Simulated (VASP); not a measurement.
# Si2B3 (R-3m) in VASP: a series of runs

Runs on Si2B3. Level: PBE. Tasks: single point, relaxation of cell and atoms.

Program: VASP 6.6.1. These are calculated values, not measurements. Logs are shortened: lines on timing, memory, paths and dates and some standing lists are left out, and cuts for length are marked.

## Step 1: The cell of the first run

The structure is trigonal, space group R-3m (No. 166). Conventional cell: a = 2.976 Å, b = 2.976 Å, c = 17.881 Å, α = 90.00°, β = 90.00°, γ = 120.00°. Si (site symmetry 3m) has 9 B at 2.11 to 2.57 Å within 2.8 Å. B (site symmetry -3m) has 6 Si at 2.11 Å within 2.8 Å. B (site symmetry 3m) has 3 B at 1.74 Å and 3 Si at 2.36 Å within 2.4 Å.

## Step 2: Single point, PBE

INCAR reads:

```
SYSTEM = Si2B3
ALGO = Normal
EDIFF = 1E-7
ENCUT = 520
GGA = PE
ISIF = 2
ISMEAR = 0
LASPH = .True.
LCHARG = .False.
LREAL = .False.
LWAVE = .False.
NBANDS = 16
NELM = 80
PREC = Accurate
SIGMA = 0.1
```

KPOINTS reads:

```
k-points
0
Gamma
  6 6 6
  0 0 0
```

POSCAR reads:

```
Si2B3
1.0
    1.4880381227      0.8591192107      5.9604899205
   -1.4880381227      0.8591192107      5.9604899205
    0.0000000000     -1.7182384214      5.9604899205
Si B
2 3
Direct
    0.4013736951      0.4013736951      0.4013736951
    0.5986263049      0.5986263049      0.5986263049
    0.0000000000      0.0000000000      0.0000000000
    0.1751181508      0.1751181508      0.1751181508
    0.8248818492      0.8248818492      0.8248818492
```

Potentials or basis: VASP PAW PBE potentials, release 64 (Si, B).

Started as:

```
$ cat potpaw_PBE.64/Si/POTCAR potpaw_PBE.64/B/POTCAR > POTCAR
$ mpirun -np 1 vasp_std > vasp.out
```

OUTCAR:

```text
SYSTEM = Si2B3
   EDIFF = 1E-7
   ENCUT = 520
   GGA = PE
   ISIF = 2
   ISMEAR = 0
   LASPH = .True.
   LREAL = .False.
   NELM = 80
   PREC = Accurate

 ion  position               nearest neighbor table
   1  0.401  0.401  0.401-   3 2.11   3 2.11   3 2.11   5 2.36   5 2.36   5 2.36   4 2.57   4 2.57
                             4 2.57   2 2.98   2 2.98   2 2.98
   2  0.599  0.599  0.599-   3 2.11   3 2.11   3 2.11   4 2.36   4 2.36   4 2.36   5 2.57   5 2.57
                             5 2.57   1 2.98   1 2.98   1 2.98
   3  0.000  0.000  0.000-   2 2.11   1 2.11   2 2.11   2 2.11   1 2.11   1 2.11
   4  0.175  0.175  0.175-   5 1.74   5 1.74   5 1.74   2 2.36   2 2.36   2 2.36   1 2.57   1 2.57
                             1 2.57
   5  0.825  0.825  0.825-   4 1.74   4 1.74   4 1.74   1 2.36   1 2.36   1 2.36   2 2.57   2 2.57
                             2 2.57

  LATTYP: Found a trigonal (rhomboedric) cell.
 ALAT       =     6.2032075062
 COS(alpha) =     0.8849132058

  Lattice vectors:

 A1 = (   1.4880381227,   0.8591192107,   5.9604899205)
 A2 = (  -1.4880381227,   0.8591192107,   5.9604899205)
 A3 = (   0.0000000000,  -1.7182384214,   5.9604899205)

Analysis of symmetry for initial positions (statically):
=====================================================================
 Subroutine PRICEL returns:
 Original cell was already a primitive cell.

 Routine SETGRP: Setting up the symmetry group for a
 trigonal (rhombohedral) supercell.

 Subroutine GETGRP returns: Found 12 space group operations
 (whereof 12 operations were pure point group operations)
 out of a pool of 12 trial point group operations.

The static configuration has the point symmetry D_3d.

Analysis of symmetry for dynamics (positions and initial velocities):
=====================================================================
 Subroutine PRICEL returns:
 Original cell was already a primitive cell.

 Routine SETGRP: Setting up the symmetry group for a
 trigonal (rhombohedral) supercell.

 Subroutine GETGRP returns: Found 12 space group operations
 (whereof 12 operations were pure point group operations)
 out of a pool of 12 trial point group operations.

The dynamic configuration has the point symmetry D_3d.

 Subroutine INISYM returns: Found 12 space group operations
 (whereof 12 operations are pure point group operations),
 and found     1 'primitive' translations

----------------------------------------------------------------------------------------
[... 104 lines left out ...]
   NFREE  =      0    steps in history (QN), initial steepest desc. (CG)
   ISIF   =      2    stress and relaxation
   ISYM   =      2    0-nonsym 1-usesym 2-fastsym
   POTIM  = 0.5000    time-step for ionic-motion
   TEBEG  =    0.0;   TEEND  =   0.0 temperature during run
   PSTRESS=    0.0 pullay stress
   NELECT =      17.0000    total number of electrons
   NUPDOWN=      -1.0000    fix difference up-down
   EMIN   =  10.00;   EMAX   =-10.00  energy-range for DOS
   EFERMI =   0.00;   METHOD = LEGACY
   ISMEAR =     0;   SIGMA  =   0.10  broadening in eV -4-tet -1-fermi 0-gaus
   EFERMI_NEDOS =   21; number of points for ismear=-14 and -15
   IALGO  =     38    algorithm
   IMIX   =      4    mixing-type and parameters
     AMIX     =   0.40;   BMIX     =  1.00
     AMIX_MAG =   1.60;   BMIX_MAG =  1.00
  volume/ion in A,a.u.               =       9.14        61.71
  Fermi-wavevector in a.u.,A,eV,Ry     =   1.177220  2.224623 18.855587  1.385847
  Thomas-Fermi vector in A             =   2.313570
   LORBIT       =      0    0 simple, 1 ext, 2 COOP (PROOUT), +10 PAW based schemes
   GGA     = PE    functional components
   LHFCALC =     F    Hartree Fock is set to
   AEXX    =    0.0000 exact exchange contribution
   IVDW    =     0    specifies the selected vdW correction
   LEPSILON=     F    determine dielectric tensor
   LRPA    =     F    only Hartree local field effects (RPA)
 non-spin polarized calculation
 Gauss-broadening in eV      SIGMA  =   0.10
  energy-cutoff  :      520.00
  volume of cell :       45.72
 maximum number of plane-waves:      1258
 NGX is ok and might be reduce to    48

 number of electron      17.0000000 magnetization

 Free energy of the ion-electron system (eV)
  ---------------------------------------------------
  ext. energy  EPLUGINS =         0.00000000
  ---------------------------------------------------
  free energy    TOTEN  =       -28.58142551 eV

  energy without entropy =      -28.57567376  energy(sigma->0) =      -28.57854963

 E-fermi :   9.5239     XC(G=0): -11.9279

 val. band max:        9.5141334224   @ k =   0.0000   0.0000   0.0000
 cond. band min:       9.7533356930   @ k =   0.5000   0.5000   0.0000
 fundamental gap:      0.2392022706
 Fermi energy:         9.5238985997

 k-point     1 :       0.0000    0.0000    0.0000
  band No.  band energies     occupation
      1      -5.9953      2.00000
      2      -2.4311      2.00000
      3      -2.0471      2.00000
      4       7.0446      2.00000
      5       9.5141      1.10984
      6       9.5141      1.10984
[... 433 lines left out ...]
      3       1.1469      2.00000
      4       3.1322      2.00000
      5       3.9246      2.00000
      6       5.3937      2.00000
[... 8 lines left out ...]
     15      18.2103      0.00000
     16      19.3965      0.00000

 [... further k-points ...]

------------------------ aborting loop because EDIFF is reached ----------------------------------------

  FORCE on cell =-STRESS in cart. coord.  units (eV):
  Direction    XX          YY          ZZ          XY          YZ          ZX
  --------------------------------------------------------------------------------------
  -------------------------------------------------------------------------------------
  Total        0.0170351      0.0170351     -0.0266571      0.0000000     -0.0000000      0.0000000
  in kB        0.5969712      0.5969712     -0.9341633      0.0000000     -0.0000000      0.0000000
  external PRESSURE =       0.0865931 kB  Pullay stress =       0.0000000 kB

 VOLUME and BASIS-vectors are now :
 -----------------------------------------------------------------------------
  energy-cutoff  :      520.00
  volume of cell :       45.72
      direct lattice vectors                 reciprocal lattice vectors
     1.488038123  0.859119211  5.960489920     0.336012897  0.193997136  0.055923815
    -1.488038123  0.859119211  5.960489920    -0.336012897  0.193997136  0.055923815
     0.000000000 -1.718238421  5.960489920     0.000000000 -0.387994273  0.055923815

 POSITION                                       TOTAL-FORCE (eV/Angst)
 -----------------------------------------------------------------------------------
      0.00000      0.00000      7.17715         0.000000     -0.000000      0.007537
      0.00000      0.00000     10.70432         0.000000     -0.000000     -0.007537
      0.00000      0.00000      0.00000         0.000000      0.000000     -0.000000
      0.00000      0.00000      3.13137         0.000000     -0.000000     -0.003821
      0.00000      0.00000     14.75010         0.000000     -0.000000      0.003821
 -----------------------------------------------------------------------------------
    total drift:                               -0.000000     -0.000000      0.000000

  FREE ENERGIE OF THE ION-ELECTRON SYSTEM (eV)
  ---------------------------------------------------
  free  energy   TOTEN  =       -28.5814255079 eV

  energy  without entropy=      -28.5756737606  energy(sigma->0) =      -28.57854963
```

stdout:

```text
POSCAR found type information on POSCAR SiB
 POSCAR found :  2 types and       5 ions
 scaLAPACK will be used
 LDA part: xc-table for (Slater+PW92), standard interpolation
 POSCAR, INCAR and KPOINTS ok, starting setup
 FFT: planning ... GRIDC
 FFT: planning ... GRID_SOFT
 FFT: planning ... GRID
 WAVECAR not read
 entering main loop
```

Wall time 2.4 min (1 thread of Intel Xeon 8259CL, shared host); peak memory 0.29 GiB.

What came out:

```
Free energy            : -28.5814 eV
Pressure               : 0.0 GPa
Largest force          : 0.008 eV/Å
Band gap on the k mesh : zero (an odd number of electrons rules out a gap without spin polarisation)
```

Forces on the atoms (eV/Å):
```
Si   0.000  0.000  0.008
Si   0.000  0.000 -0.008
B    0.000  0.000  0.000
B    0.000  0.000 -0.004
B    0.000  0.000  0.004
```

Stress tensor (GPa, compression positive):
```
 0.06  0.00  0.00
 0.00  0.06  0.00
 0.00  0.00 -0.09
```

Caveat: the k points lie up to 0.41 Å⁻¹ apart, too coarse for converged energies and pressures of a metal; an odd number of electrons without spin polarisation forces a metal; a magnetic or distorted state may lie lower.

(Part 1 of 2 ends here.)

The gap in the log of VASP goes by the Fermi energy; the results here count the filled bands.